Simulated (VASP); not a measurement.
# GaN (F-43m) in VASP: notebook

GaN is run at these levels: r2SCAN; tasks: single point, relaxation of cell and atoms.

Everything below comes from runs of VASP 6.6.1. Logs are shortened: lines on timing, memory, paths and dates and some standing lists are left out, and cuts for length are marked.

## Step 1: The cell of the first run

It takes space group F-43m (No. 216, cubic). Conventional cell: a = 4.498 Å, b = 4.498 Å, c = 4.498 Å, α = 90.00°, β = 90.00°, γ = 90.00°. Ga (site symmetry -43m) has 4 N at 1.95 Å within 2.6 Å. Within 2.6 Å of N (site symmetry -43m) lie 4 Ga at 1.95 Å.

## Step 2: Single point, r2SCAN

POSCAR reads:

```
GaN
1.0
    0.0000000000      2.2489448381      2.2489448381
    2.2489448381      0.0000000000      2.2489448381
    2.2489448381      2.2489448381      0.0000000000
Ga N
1 1
Direct
    0.0000000000      0.0000000000      0.0000000000
    0.2500000000      0.2500000000      0.2500000000
```

INCAR.step1 reads:

```
  PREC = Accurate
  ENCUT = 520
  ISMEAR = -1
  SIGMA = 0.05
  LREAL = F
  LASPH = T
  NELM = 80
  NBANDS = 16
  GGA = PE
  ALGO = Normal
  EDIFF = 1E-4
  LWAVE = T
  LCHARG = F
```

INCAR.step2 reads:

```
  PREC = Accurate
  ENCUT = 520
  EDIFF = 1E-6
  ISMEAR = -1
  SIGMA = 0.05
  LREAL = F
  LASPH = T
  NELM = 80
  ALGO = Normal
  ISIF = 2
  LWAVE = F
  LCHARG = F
  METAGGA = R2SCAN
  LMIXTAU = T
  NBANDS = 16
  ISTART = 1
```

KPOINTS reads:

```
Automatic mesh
0
Gamma
  18 18 18
```

Potentials or basis: VASP PAW PBE potentials, release 64 (Ga_d, N).

Started as:

```bash
cat potpaw_PBE.64/Ga_d/POTCAR potpaw_PBE.64/N/POTCAR > POTCAR
cp INCAR.step1 INCAR
mpirun -np 1 vasp_std > vasp.out
cp INCAR.step2 INCAR
mpirun -np 1 vasp_std > vasp.out
```

OUTCAR:

```text
PREC = Accurate
   ENCUT = 520
   EDIFF = 1E-6
   ISMEAR = -1
   LREAL = F
   LASPH = T
   NELM = 80
   ISIF = 2
   METAGGA = R2SCAN
   ISTART = 1

 ion  position               nearest neighbor table
   1  0.000  0.000  0.000-   2 1.95   2 1.95   2 1.95   2 1.95
   2  0.250  0.250  0.250-   1 1.95   1 1.95   1 1.95   1 1.95

  LATTYP: Found a face centered cubic cell.
 ALAT       =     4.4978896762

  Lattice vectors:

 A1 = (   0.0000000000,   2.2489448381,   2.2489448381)
 A2 = (   2.2489448381,   0.0000000000,   2.2489448381)
 A3 = (   2.2489448381,   2.2489448381,   0.0000000000)

Analysis of symmetry for initial positions (statically):
=====================================================================
 Subroutine PRICEL returns:
 Original cell was already a primitive cell.

 Routine SETGRP: Setting up the symmetry group for a
 face centered cubic supercell.

 Subroutine GETGRP returns: Found 24 space group operations
 (whereof 24 operations were pure point group operations)
 out of a pool of 48 trial point group operations.

The static configuration has the point symmetry T_d .

Analysis of symmetry for dynamics (positions and initial velocities):
=====================================================================
 Subroutine PRICEL returns:
 Original cell was already a primitive cell.

 Routine SETGRP: Setting up the symmetry group for a
 face centered cubic supercell.

 Subroutine GETGRP returns: Found 24 space group operations
 (whereof 24 operations were pure point group operations)
 out of a pool of 48 trial point group operations.

The dynamic configuration has the point symmetry T_d .

 Subroutine INISYM returns: Found 24 space group operations
 (whereof 24 operations are pure point group operations),
 and found     1 'primitive' translations

----------------------------------------------------------------------------------------

                                     Primitive cell

  volume of cell :      22.7492

  direct lattice vectors                    reciprocal lattice vectors
     0.000000000  2.248944838  2.248944838    -0.222326485  0.222326485  0.222326485
     2.248944838  0.000000000  2.248944838     0.222326485 -0.222326485  0.222326485
     2.248944838  2.248944838  0.000000000     0.222326485  0.222326485 -0.222326485

  length of vectors
     3.180488291  3.180488291  3.180488291     0.385080767  0.385080767  0.385080767

  position of ions in fractional coordinates (direct lattice)
     0.000000000  0.000000000  0.000000000
     0.250000000  0.250000000  0.250000000

  ion indices of the primitive-cell ions
   primitive index   ion index
                 1           1
                 2           2

----------------------------------------------------------------------------------------

 KPOINTS: Automatic mesh

Automatic generation of k-mesh.
 Grid dimensions read from file:
 generate k-points for:   18   18   18

 Generating k-lattice:

  Cartesian coordinates                     Fractional coordinates (reciprocal lattice)
    -0.012351471  0.012351471  0.012351471     0.055555556  0.000000000  0.000000000
     0.012351471 -0.012351471  0.012351471     0.000000000  0.055555556  0.000000000
     0.012351471  0.012351471 -0.012351471     0.000000000  0.000000000  0.055555556

  Length of vectors
     0.021393376  0.021393376  0.021393376

  Shift w.r.t. Gamma in fractional coordinates (k-lattice)
     0.000000000  0.000000000  0.000000000

 Subroutine IBZKPT returns following result:
 ===========================================

 Found    195 irreducible k-points:

 Following reciprocal coordinates:
            Coordinates               Weight
  0.000000  0.000000  0.000000      1.000000
  0.055556  0.000000  0.000000      8.000000
  0.111111  0.000000  0.000000      8.000000
  0.166667  0.000000  0.000000      8.000000
  0.222222  0.000000  0.000000      8.000000
  0.277778  0.000000  0.000000      8.000000
[... 16 lines left out ...]
 -0.277778  0.055556  0.000000     24.000000
 -0.222222  0.055556  0.000000     24.000000
 [... further k-points ...]
   k-points           NKPTS =    195   k-points in BZ     NKDIM =    195   number of bands    NBANDS=     16
   number of dos      NEDOS =    301   number of ions     NIONS =      2
   total plane-waves  NPLWV =  13824
   dimension x,y,z NGX =    24 NGY =   24 NGZ =   24
   dimension x,y,z NGXF=    48 NGYF=   48 NGZF=   48
   ions per type =               1   1
   NGX,Y,Z   is equivalent  to a cutoff of  12.54, 12.54, 12.54 a.u.
   NGXF,Y,Z  is equivalent  to a cutoff of  25.09, 25.09, 25.09 a.u.
 SYSTEM =  unknown system
   PREC   = accura    normal or accurate (medium, high low for compatibility)
   ISTART =      1    job   : 0-new  1-cont  2-samecut
   ICHARG =      0    charge: 1-file 2-atom 10-const
   ISPIN  =      1    spin polarized calculation?
   LNONCOLLINEAR =      F non collinear calculations
   LSORBIT =      F    spin-orbit coupling
   LASPH  =      T    aspherical Exc in radial PAW
   ENCUT  =  520.0 eV  38.22 Ry    6.18 a.u.   5.91  5.91  5.91*2*pi/ulx,y,z
   NELM   =     80;   NELMIN=  2; NELMDL=  0     # of ELM steps
   EDIFF  = 0.1E-05   stopping-criterion for ELM
   LREAL  =      F    real-space projection
   EDIFFG = 0.1E-04   stopping-criterion for IOM
   NSW    =      0    number of steps for IOM
   IBRION =     -1    ionic relax: 0-MD 1-quasi-New 2-CG
   NFREE  =      0    steps in history (QN), initial steepest desc. (CG)
   ISIF   =      2    stress and relaxation
   ISYM   =      2    0-nonsym 1-usesym 2-fastsym
   POTIM  = 0.5000    time-step for ionic-motion
   TEBEG  =    0.0;   TEEND  =   0.0 temperature during run
   PSTRESS=    0.0 pullay stress
   NELECT =      18.0000    total number of electrons
   NUPDOWN=      -1.0000    fix difference up-down
   EMIN   =  10.00;   EMAX   =-10.00  energy-range for DOS
   EFERMI =   0.00;   METHOD = LEGACY
   ISMEAR =    -1;   SIGMA  =   0.05  broadening in eV -4-tet -1-fermi 0-gaus
   EFERMI_NEDOS =   21; number of points for ismear=-14 and -15
   IALGO  =     38    algorithm
   IMIX   =      4    mixing-type and parameters
     AMIX     =   0.40;   BMIX     =  1.00
     AMIX_MAG =   1.60;   BMIX_MAG =  1.00
  volume/ion in A,a.u.               =      11.37        76.76
  Fermi-wavevector in a.u.,A,eV,Ry     =   1.514178  2.861381 31.194544  2.292734
  Thomas-Fermi vector in A             =   2.623870
   LORBIT       =      0    0 simple, 1 ext, 2 COOP (PROOUT), +10 PAW based schemes
   METAGGA = R2SCAN    functional components
   LHFCALC =     F    Hartree Fock is set to
   AEXX    =    0.0000 exact exchange contribution
   IVDW    =     0    specifies the selected vdW correction
   LEPSILON=     F    determine dielectric tensor
   LRPA    =     F    only Hartree local field effects (RPA)
 non-spin polarized calculation
  energy-cutoff  :      520.00
  volume of cell :       22.75
 maximum number of plane-waves:       624
   NGX = 11   NGY = 11   NGZ = 11

 number of electron      18.0000009 magnetization

 Free energy of the ion-electron system (eV)
  ---------------------------------------------------
  ext. energy  EPLUGINS =         0.00000000
  ---------------------------------------------------
  free energy    TOTEN  =       -21.89642319 eV

  energy without entropy =      -21.89642319  energy(sigma->0) =      -21.89642319

 E-fermi :   6.0168     XC(G=0): -12.6707

 val. band max:        5.0825163219   @ k =   0.0000   0.0000   0.0000
 cond. band min:       7.2423049405   @ k =   0.0000   0.0000   0.0000
 fundamental gap:      2.1597886187
 Fermi energy:         6.0168077641

 k-point     1 :       0.0000    0.0000    0.0000
  band No.  band energies     occupation
      1     -11.7006      2.00000
      2      -8.7526      2.00000
      3      -8.7526      2.00000
      4      -8.7526      2.00000
      5      -8.3954      2.00000
      6      -8.3954      2.00000
[... 8 lines left out ...]
     15      24.8572      0.00000
     16      24.8572      0.00000

 k-point     2 :       0.0556    0.0000    0.0000
  band No.  band energies     occupation
      1     -11.6652      2.00000
      2      -8.7480      2.00000
      3      -8.7480      2.00000
      4      -8.7410      2.00000
      5      -8.3959      2.00000
      6      -8.3959      2.00000
[... 8 lines left out ...]
     15      24.1167      0.00000
     16      24.1167      0.00000

 k-point     3 :       0.1111    0.0000    0.0000
  band No.  band energies     occupation
      1     -11.5635      2.00000
      2      -8.7350      2.00000
      3      -8.7350      2.00000
      4      -8.7021      2.00000
      5      -8.3968      2.00000
      6      -8.3968      2.00000
[... 8 lines left out ...]
     15      23.2901      0.00000
     16      23.4199      0.00000

 k-point     4 :       0.1667    0.0000    0.0000
  band No.  band energies     occupation
      1     -11.4096      2.00000
      2      -8.7164      2.00000
      3      -8.7164      2.00000
      4      -8.6241      2.00000
      5      -8.3967      2.00000
      6      -8.3967      2.00000
[... 8 lines left out ...]
     15      22.7680      0.00000
     16      22.7680      0.00000
[... 324 lines left out ...]
 k-point    22 :      -0.3333    0.0556    0.0000
  band No.  band energies     occupation
      1     -10.8374      2.00000
      2      -8.6591      2.00000
      3      -8.6586      2.00000
      4      -8.3821      2.00000
      5      -8.3690      2.00000
      6      -7.8606      2.00000
[... 8 lines left out ...]
     15      23.2133      0.00000
     16      24.7234      0.00000

 k-point    23 :      -0.2778    0.0556    0.0000
  band No.  band energies     occupation
      1     -10.9732      2.00000
      2      -8.6715      2.00000
      3      -8.6676      2.00000
      4      -8.3950      2.00000
      5      -8.3837      2.00000
      6      -8.1631      2.00000
[... 8 lines left out ...]
     15      22.3825      0.00000
     16      24.1265      0.00000

 k-point    24 :      -0.2222    0.0556    0.0000
  band No.  band energies     occupation
      1     -11.1437      2.00000
      2      -8.6891      2.00000
      3      -8.6822      2.00000
      4      -8.4364      2.00000
      5      -8.4030      2.00000
      6      -8.3575      2.00000
[... 8 lines left out ...]
     15      22.1098      0.00000
     16      23.8776      0.00000

 [... further k-points ...]

------------------------ aborting loop because EDIFF is reached ----------------------------------------

  FORCE on cell =-STRESS in cart. coord.  units (eV):
  Direction    XX          YY          ZZ          XY          YZ          ZX
  --------------------------------------------------------------------------------------
  -------------------------------------------------------------------------------------
  Total        0.1515895      0.1515895      0.1515895      0.0000000      0.0000000      0.0000000
  in kB       10.6761159     10.6761159     10.6761159      0.0000000      0.0000000      0.0000000
  external PRESSURE =      10.6761159 kB  Pullay stress =       0.0000000 kB

 VOLUME and BASIS-vectors are now :
 -----------------------------------------------------------------------------
  energy-cutoff  :      520.00
  volume of cell :       22.75
      direct lattice vectors                 reciprocal lattice vectors
     0.000000000  2.248944838  2.248944838    -0.222326485  0.222326485  0.222326485
     2.248944838  0.000000000  2.248944838     0.222326485 -0.222326485  0.222326485
     2.248944838  2.248944838  0.000000000     0.222326485  0.222326485 -0.222326485

 POSITION                                       TOTAL-FORCE (eV/Angst)
 -----------------------------------------------------------------------------------
      0.00000      0.00000      0.00000         0.000000     -0.000000      0.000000
      1.12447      1.12447      1.12447        -0.000000      0.000000     -0.000000
 -----------------------------------------------------------------------------------
    total drift:                                0.000008      0.000008      0.000008

  FREE ENERGIE OF THE ION-ELECTRON SYSTEM (eV)
  ---------------------------------------------------
  free  energy   TOTEN  =       -21.8964231938 eV

  energy  without entropy=      -21.8964231937  energy(sigma->0) =      -21.89642319
```

It took 2 min on 1 thread of Intel Xeon Platinum 8488C (Sapphire Rapids), shared host; peak memory 0.2 GiB.

What came out:

```yaml
Free_energy: -21.8964 eV
Pressure: 1.1 GPa
Band_gap_on_the_k_mesh: 2.16 eV
```

Caveat: the PAW data sets were made with another functional, which shifts forces and pressure a little.

## Step 3: Relaxation of cell and atoms, r2SCAN

This run uses another cell than the first one, of 11.44 Å³/atom.

POSCAR reads:

```
GaN
1.0
    0.0000000000      2.2535006075      2.2535006075
    2.2535006075      0.0000000000      2.2535006075
    2.2535006075      2.2535006075      0.0000000000
Ga N
1 1
Direct
    0.0000000000      0.0000000000      0.0000000000
    0.2500000000      0.2500000000      0.2500000000
```

INCAR.step1 reads:

```
ALGO = Normal
EDIFF = 1E-4
ENCUT = 600
GGA = PE
ISMEAR = -1
LASPH = True
LCHARG = False
LREAL = False
LWAVE = True
NELM = 80
PREC = Accurate
SIGMA = 0.05
```

INCAR.step2 reads:

```
ALGO = Normal
EDIFF = 1E-6
EDIFFG = -0.002
ENCUT = 600
IBRION = 2
ISIF = 3
ISMEAR = -1
ISTART = 1
LASPH = True
LCHARG = False
LMIXTAU = True
LREAL = False
LWAVE = False
METAGGA = R2SCAN
NELM = 80
NSW = 100
PREC = Accurate
SIGMA = 0.05
```

KPOINTS reads:

```
k-points
0
Gamma
  18 18 18
```

Potentials or basis: VASP PAW PBE potentials, release 64 (Ga_d, N).

Started as:

```bash
cat potpaw_PBE.64/Ga_d/POTCAR potpaw_PBE.64/N/POTCAR > POTCAR
cp INCAR.step1 INCAR
mpirun -np 1 vasp_std > vasp.out
cp INCAR.step2 INCAR
mpirun -np 1 vasp_std > vasp.out
```

Wall time 4.1 min (1 thread of Intel Xeon Platinum 8488C (Sapphire Rapids), shared host); peak memory 0.22 GiB.

It converged, with:

| Item | Value |
| --- | --- |
| Free energy | -21.8982 eV |
| Pressure after relaxing | 0.0 GPa |
| Band gap on the k mesh | 2.12 eV |

Final structure:
```
Ga N
1.0
     0.00000    2.25350    2.25350
     2.25350    0.00000    2.25350
     2.25350    2.25350    0.00000
Ga N
1 1
Direct
  0.00000 0.00000 0.00000
  0.25000 0.25000 0.25000
```

Levels at points of the mesh, in eV from the valence-band top:
| k point | band 7 | band 8 | band 9 | band 10 | band 11 | band 12 |
| --- | --- | --- | --- | --- | --- | --- |
| (0.00, 0.00, 0.00) | 0.00 | 0.00 | 0.00 | 2.12 | 11.00 | 11.00 |
| (0.50, 0.00, 0.00) | -7.15 | -1.00 | -1.00 | 5.16 | 9.44 | 11.00 |
| (0.50, 0.50, 0.00) | -6.22 | -2.78 | -2.78 | 3.77 | 7.24 | 12.58 |

Caveat: the relaxation stopped at its first step, so nothing moved; the PAW data sets were made with another functional, which shifts forces and pressure a little. A k mesh can miss the band edges.
